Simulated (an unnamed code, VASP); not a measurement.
Os in VASP and in the unnamed code

```
Os
1.0
     2.73874    0.00000    0.00000
    -1.36937    2.37182    0.00000
     0.00000    0.00000    4.31751
Os
2
Direct
  0.33333 0.66667 0.25000
  0.66667 0.33333 0.75000
```

Alike in both runs: functional r2SCAN; k mesh 24 × 24 × 14; occupations gaussian, width 0.1 eV; no spin polarisation.

The unnamed code relaxed the structure, and its values are those at the end. VASP's run is a single point on that final structure, the one shown.

|  | VASP | unnamed code |
| --- | --- | --- |
| version | VASP 6.6.1 | unnamed code |
| potentials or method | VASP PAW PBE potentials, release 64 (Os) | scalar-relativistic, plane waves, PAW |
| plane-wave cutoff (eV) | 520 | 600 |
| valence electrons in the cell | 16 | 32 |

The unnamed code gave:

```
gap on the k mesh at the Fermi level (eV) : none
pressure (GPa)                            : 0.0
```

Estimate VASP's values.

gap on the k mesh at the Fermi level (eV): none; pressure (GPa): 0.7.

VASP's potentials were made for PBE, not for r2SCAN. A gap of «none» marks a metal or a gap that the smearing closes. With one functional, cell and mesh, what is left measures potentials, basis and numerics. VASP's potentials hold 16 valence electrons a cell and the unnamed code's 32, so a difference there can come from the potentials and not from the codes.

Spin-orbit coupling is off throughout.

How long it took:

- unnamed code: 16 s of wall time on 4 threads of an AMD EPYC 9R45 (Zen 5), started by `dft run input.yaml --threads 4 --pin off --max-ram 10240MiB --backend cpu --events-out ev --progress --plain --runs-dir out`.

Each time is that of a single run on a shared host, so it is rough. The unnamed code's time covers its whole relaxation, of 5 steps. The unnamed code was a development build. These times show the scale of the cost.
